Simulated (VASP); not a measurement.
Input of a VASP 6.6.1 run:

File INCAR:

```
PREC = Accurate
ENCUT = 520
EDIFF = 1E-6
ISMEAR = -1
SIGMA = 0.01
LREAL = Auto
LASPH = True
NELM = 120
ALGO = Normal
ISIF = 2
LWAVE = False
LCHARG = True
GGA = PE
LELF = True
LVHAR = True
NBANDS = 125
NELECT = 200.0
GGA_COMPAT = False
```

Contents of KPOINTS:

```
Automatic mesh
0
Gamma
  1 1 1
```

POSCAR

```
Al16O25
1.0
    2.4039417600      1.3879164200      4.3742070900
   -4.8078835200      2.7758328500      8.7484141900
    0.0000000000     -5.5516656900      8.7484141900
Al O
16 25
Direct
    0.6624587039      0.3276250633      0.3020096706
    0.8524483450      0.4321452810      0.4248008172
    0.1517108639      0.0929184493      0.0517266527
    0.3182738193      0.1773029071      0.1955560285
    0.6497674663      0.3265272838      0.8071925340
    0.8589042589      0.4206033294      0.9252660642
    0.1580422001      0.0800833138      0.5758346118
    0.3627867573      0.1878178272      0.6851968048
    0.6419101924      0.8360062595      0.3234635215
    0.8557827475      0.9312257390      0.4329125813
    0.1386972761      0.5819423791      0.0723836812
    0.3375340569      0.6843504426      0.1780113491
    0.6423305094      0.8233340344      0.8238541324
    0.8458937893      0.9345747221      0.9224139889
    0.1467600493      0.5775912831      0.5698589786
    0.3533088514      0.6796042143      0.6734792886
    0.4743216820      0.0271898640      0.3761869834
    0.9419026418      0.1057080714      0.3631836268
    0.0528819018      0.3831428121      0.2333757355
    0.7248525347      0.2228018365      0.0190693024
    0.2676182362      0.2870174887      0.4564063219
    0.5099868711      0.5029565975      0.1170597500
    0.4567816691      0.0067473618      0.8813515800
    0.9751463253      0.1238794515      0.7747024925
    0.0150380809      0.3934079648      0.6993193698
    0.7449688819      0.2308308428      0.5567753090
    0.3296679808      0.2722076399      0.8562654486
    0.5486947926      0.4968215880      0.6077619557
    0.4394578526      0.5309945786      0.3739974775
    0.9248846030      0.6443354352      0.2754636320
    0.0549727788      0.8857721575      0.2205046455
    0.7436620712      0.7170211787      0.0360291402
    0.2548805108      0.7861550489      0.4650969637
    0.5356882306      0.9882898136      0.1207947053
    0.4223062645      0.5258215292      0.8790982284
    0.9367941200      0.6282911167      0.7746278869
    0.0568326582      0.8731757712      0.7236946879
    0.7481844049      0.7252255011      0.5329609807
    0.2332424717      0.7923977987      0.9641115289
    0.5485722895      0.9717215102      0.6300561260
    0.9932510512      0.2764419468      0.1069725940
```

Potentials or basis: VASP PAW PBE potentials, release 64 (Al, O).

Launch:

```sh
$ cat potpaw_PBE.64/Al/POTCAR potpaw_PBE.64/O/POTCAR > POTCAR
$ mpirun -np 1 vasp_gam > vasp.out
```

(1) Estimate the largest force.

Answers

(1) 0.018 eV/Å.

Caveat: the k points lie up to 1.22 Å⁻¹ apart, too coarse for converged energies, forces and pressures; the cell carries a net charge on a neutralising background, which shifts energy and pressure.

Time and hardware: the PBE single point behind this (41 atoms in its input) needed 3.2 min of wall time on one MPI rank of Intel Xeon 8481C. The host was shared with other jobs, which can slow a run.
